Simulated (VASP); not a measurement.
## Al3Si2N3: single point with PBE

The system is Al3Si2N3.

```
Al Si N
1.0
     2.76353    1.59552    3.72619
    -2.76353    1.59552    3.72619
     0.00000   -3.19105    3.72619
Al Si N
3 2 3
Cartesian
  0.0000 -1.5955 1.8631
  1.3818 0.7978 1.8631
  -1.3818 0.7978 1.8631
  0.0000 0.0000 6.7562
  0.0000 0.0000 4.4224
  0.0000 1.5955 3.7262
  -1.3818 -0.7978 3.7262
  1.3818 -0.7978 3.7262
```

The cell was generated, and may not be a known phase.

```yaml
Program: VASP 6.6.1
Task: single point
Functional: PBE
Potentials_or_basis: VASP PAW PBE potentials, release 64 (Al, Si, N)
Cutoff: 600 eV
k_mesh: 4 × 4 × 4
Occupations: gaussian, width 0.2 eV
Spin: no spin polarisation
```

```
Pressure               : -0.1 GPa
Largest force          : 0.005 eV/Å
Band gap on the k mesh : zero (bands 16 and 17 overlap by 2.34 eV)
```

Forces on the atoms (eV/Å):
```
Al   0.000  0.000  0.000
Al   0.000  0.000  0.000
Al   0.000  0.000  0.000
Si   0.000  0.000  0.005
Si   0.000  0.000 -0.005
N    0.000  0.000  0.000
N    0.000  0.000  0.000
N    0.000  0.000  0.000
```

Stress tensor (GPa, compression positive):
```
 0.17  0.00  0.00
 0.00  0.17  0.00
 0.00  0.00 -0.59
```

Levels at points of the mesh, in eV from the Fermi level:
```tsv
k point	band 13	band 14	band 15	band 16	band 17	band 18	band 19	band 20
(0.00, 0.00, 0.00)	-3.68	-1.88	-1.73	-1.42	-1.42	2.11	2.68	2.68
(0.50, 0.00, 0.00)	-3.21	-2.82	-2.11	0.92	1.01	1.58	2.81	3.40
(0.50, 0.50, 0.00)	-2.44	-2.13	-1.34	-0.93	0.71	1.58	2.52	2.58
(0.50, 0.50, 0.50)	-2.94	-1.80	-1.80	-1.71	-0.76	1.04	2.29	2.29
```

Wall time 49 s on 1 thread of Intel Xeon 8481C, on a shared host, peak memory 0.24 GiB.
